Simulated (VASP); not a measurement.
Runs of VASP 6.6.1 on NaCl. The structure is that of space group Fm-3m (No. 225), or close to it. The cells are those of the table. 

| cell | k mesh | gap on the mesh (eV) | pressure (GPa) |
| --- | --- | --- | --- |
| a = 3.336 Å, angles 60.0°, 2 atoms | 12 × 12 × 12 | 6.55 | (a) |
| a = 3.962 Å, angles 60.0°, 2 atoms | 12 × 12 × 12 | 5.01 | 0.0 |
| a = 3.438 Å, angles 60.0°, 2 atoms | 12 × 12 × 12 | 6.92 | 30.3 |
| a = 3.438 Å, angles 60.0°, 2 atoms | 8 × 8 × 8 | 6.92 | 30.3 |

Alike in all rows: task single point; level PBEsol; potentials or basis VASP PAW PBE potentials, release 64 (Na_pv, Cl); no spin polarisation; cutoff (eV) 500; smearing gaussian 0.02 eV.

Question: Estimate the missing entries.

Answer: (a) 45.5.

Caveats: the PAW data sets were made with another functional, which shifts forces and pressure a little; the cell stands under pressure (at least some runs).

A k mesh can miss the band edges.

Time and hardware: 4 timed runs behind this (PBEsol single point; inputs of 2 atoms) needed 7.1 to 47 s of wall time each, on one MPI rank of various Intel Xeon processors. Launch command: `mpirun -np 1 vasp_std > vasp.out`. The hosts were shared with other jobs.
